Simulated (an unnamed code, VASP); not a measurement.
## One calculation of In2Ge, two programs

```xyz
3
Lattice="3.4198 0.0000 0.0000 -1.7099 2.9616 0.0000 0.0000 0.0000 7.4057" Properties=species:S:1:pos:R:3 pbc="T T T"
In    0.0000    1.9744    5.0772
In    1.7099    0.9872    2.3285
Ge    0.0000    0.0000    0.0000
```

Alike in both runs: functional PBE; k mesh 6 × 6 × 4; occupations gaussian, width 0.1 eV; no spin polarisation.

The unnamed code relaxed the structure, and its values are those at the end. VASP's run is a single point on that final structure, the one shown.

|  | VASP | unnamed code |
| --- | --- | --- |
| version | VASP 6.6.1 | unnamed code |
| potentials or method | VASP PAW PBE potentials, release 64 (In_d, Ge_d) | scalar-relativistic, plane waves, PAW |
| plane-wave cutoff (eV) | 520 | 420 |
| valence electrons in the cell | 40 | 40 |

The unnamed code gave:

```
gap on the k mesh at the Fermi level (eV) : none
pressure (GPa)                            : 0.0
rms of the force components (eV/Å)        : 0.014
```

Task: What did VASP give for the same quantities?

Result: gap on the k mesh at the Fermi level (eV): none; pressure (GPa): 0.0; rms of the force components (eV/Å): 0.015.

A gap of «none» marks a metal or a gap that the smearing closes.

Cost of the runs:

- unnamed code: 11 s of wall time on 1 thread of an Intel Xeon at 2.5 GHz (Skylake/Cascade Lake), started by `dft run input.yaml --threads 1 --pin off --max-ram 2560MiB --backend cpu --events-out ev --progress --plain --runs-dir out`.

Each run was timed once on a host shared with other jobs, which can slow it. The unnamed code's time covers its whole relaxation, of 2 steps. The unnamed code was a development build.
